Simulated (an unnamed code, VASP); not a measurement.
# Two plane-wave programs on SbS

File INCAR:

```
ALGO = Normal
EDIFF = 1E-6
ENCUT = 520
GGA = PE
ISIF = 2
ISMEAR = 0
LASPH = T
LCHARG = F
LREAL = F
LWAVE = F
NBANDS = 19
NELM = 100
PREC = Accurate
SIGMA = 0.1
```

File KPOINTS:

```
k-points
0
Gamma
  12 8 4
```

The input POSCAR:

```
SbS
1.0
    3.8577155968      0.0090931840     -0.0429120896
    0.0624339530      5.0623356267     -0.0309599261
    0.2599315068      1.0464230849     10.0184337554
Sb S
2 2
Direct
    0.2720563507      0.8127254837      0.4149413947
    0.7498648548      0.1917862710      0.5867434680
    0.7511148981      0.4030774976      0.3627426636
    0.2269614027      0.5924109602      0.6355715026
```

Input for the unnamed code:

```yaml
crystal:
  lattice:
    - [3.8577155968, 0.009093184, -0.0429120896]
    - [0.062433953, 5.0623356267, -0.0309599261]
    - [0.2599315068, 1.0464230849, 10.0184337554]
  atoms:
    - { symbol: Sb, position: [0.2720563507, 0.8127254837, 0.4149413947] }
    - { symbol: Sb, position: [0.7498648548, 0.191786271, 0.586743468] }
    - { symbol: S, position: [0.7511148981, 0.4030774976, 0.3627426636] }
    - { symbol: S, position: [0.2269614027, 0.5924109602, 0.6355715026] }
basis:
  ecutwfc: 420
kpoints:
  mp_grid: { grid: [12, 8, 4] }
hamiltonian:
  xc: pbe
scf:
  occupations: { method: gaussian, width: 0.1 }
output:
  forces: true
  stress: true
  eigenvalues: true
```

Alike in both runs: task single point; functional PBE; k mesh 12 × 8 × 4; occupations gaussian, width 0.1 eV; no spin polarisation.

|  | VASP | unnamed code |
| --- | --- | --- |
| version | VASP 6.6.1 | unnamed code |
| potentials or method | VASP PAW PBE potentials, release 64 (Sb, S), cutoff 520 eV | scalar-relativistic, plane waves, PAW |
| valence electrons in the cell | 22 | 42 |

VASP gave:

* gap on the k mesh at the Fermi level (eV): none
* rms of the force components (eV/Å): 0.221

**Question.** Which values does the unnamed code return?

**Answer.** gap on the k mesh at the Fermi level (eV): none; rms of the force components (eV/Å): 0.216.

Atom by atom the forces differ by 0.007 eV/Å (rms over components). A gap of «none» marks a metal or a gap that the smearing closes. VASP's potentials hold 22 valence electrons a cell and the unnamed code's 42, so a difference there can come from the potentials and not from the codes.

Spin-orbit coupling is off throughout.

How long it took:

|  | unnamed code | VASP |
| --- | --- | --- |
| wall time | 171 s | not given |
| run on | 1 thread | 1 core |
| processor | not recorded | Intel Xeon 6975P-C (Granite Rapids) |
| launch command | `dft run input.yaml --threads 1 --pin off --max-ram 1331MiB --backend cpu --events-out ev --progress --plain --runs-dir out` | `mpirun -np 1 vasp_std > vasp.out` |

Each run was timed once on a shared host, so it is rough. A run may also have computed things that aren't shown. The unnamed code was a development build. These times show the scale of the cost.
